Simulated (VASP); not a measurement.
Here is a VASP 6.6.1 calculation.

Contents of INCAR:

```
ALGO = Normal
EDIFF = 1E-6
ENCUT = 520
GGA = PE
GGA_COMPAT = F
ISIF = 2
ISMEAR = -1
LASPH = T
LCHARG = F
LREAL = Auto
LWAVE = F
NBANDS = 157
NELM = 120
PREC = Accurate
SIGMA = 0.01
```

The input KPOINTS:

```
k-points
0
Gamma
  1 1 1
```

The input POSCAR:

```
BeZn15O15
1.0
    6.5598299800      0.0000000000      0.0000000000
   -3.2799149900      5.6809794100      0.0000000000
    0.0000000000      0.0000000000     10.5880969600
Zn O Be
15 15 1
Direct
    0.3140358995      0.1572431328      0.2620234789
    0.1650579740      0.3298552705      0.0018752189
    0.3486528601      0.1744824138      0.7429065893
    0.1689093750      0.3267797445      0.4939596813
    0.3300103817      0.6652587040      0.2468662697
    0.1649833651      0.8355091011      0.0018866469
    0.3356941787      0.6680367461      0.7530203048
    0.1687994612      0.8425056059      0.4939933040
    0.8195593091      0.1672917523      0.2589821391
    0.6622843271      0.3312624222      0.0033692551
    0.8410152341      0.1725172597      0.7475107217
    0.8194926555      0.6526570037      0.2589706168
    0.6705325974      0.8354499563      0.0022571573
    0.8408899103      0.6687617972      0.7475432110
    0.6611933221      0.8307982936      0.5054785596
    0.1542981196      0.3263021860      0.1922865844
    0.3339850024      0.1671292803      0.9312116273
    0.1763406710      0.3359873117      0.6818279080
    0.3339289191      0.6672145288      0.4360025241
    0.1542249097      0.8284154299      0.1922915900
    0.3331042358      0.6667496441      0.9421241643
    0.1762201235      0.8406413147      0.6818620029
    0.8088674087      0.1881279482      0.4516650176
    0.6425134348      0.3214366517      0.1922238725
    0.8323005607      0.1692498653      0.9357049749
    0.6837778765      0.3420197223      0.6610418309
    0.8087651998      0.6210332313      0.4516599176
    0.6693126854      0.8348982909      0.1938836608
    0.8321953139      0.6633113286      0.9357365197
    0.6711076230      0.8357323020      0.6913498269
    0.7428174671      0.3715700846      0.5152493428
```

Potentials or basis: VASP PAW PBE potentials, release 64 (Zn, O, Be).

The run is started by

```sh
$ cat potpaw_PBE.64/Zn/POTCAR potpaw_PBE.64/O/POTCAR potpaw_PBE.64/Be/POTCAR > POTCAR
$ mpirun -np 1 vasp_gam > vasp.out
```

Problem. What does it give for the band gap on the k mesh?

Solution. 1.79 eV.

Problem. Estimate the largest force.

Solution. 0.067 eV/Å.

Stress tensor (GPa, compression positive):
```
 0.35  0.74  0.88
 0.74 -0.50  0.51
 0.88  0.51 -4.65
```

Caveat: the k points lie up to 1.11 Å⁻¹ apart.

Timing: the PBE single point behind this (31 atoms in its input) took 1.9 min of wall time on one MPI rank of Intel Xeon 6975P-C (Granite Rapids). The host was shared with other jobs.
